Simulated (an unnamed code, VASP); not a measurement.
Na: VASP beside the unnamed code

```
Na
1.0
     0.00000    2.52382    2.52382
     2.52382    0.00000    2.52382
     2.52382    2.52382    0.00000
Na
1
Direct
  0.00000 0.00000 0.00000
```

Alike in both runs: task single point; functional LDA; k mesh 12 × 12 × 12; occupations fermi-dirac, width 0.1 eV; no spin polarisation.

```csv
,VASP,unnamed code
version,VASP 6.6.1,unnamed code
potentials or method,"VASP PAW LDA potentials, release 64 (Na_pv), cutoff 520 eV","plane waves (420 eV) with PAW, scalar-relativistic"
valence electrons in the cell,7,9
```

VASP gave:

| Quantity | Value |
| --- | --- |
| pressure (GPa) | 0.3 |

Which values does the unnamed code return?

Pressure (GPa): 0.4.

LDA's correlation is that of Perdew and Zunger in VASP and of Perdew and Wang (1992) in the unnamed code. VASP's potentials hold 7 valence electrons a cell and the unnamed code's 9, so a difference there can come from the potentials and not from the codes.
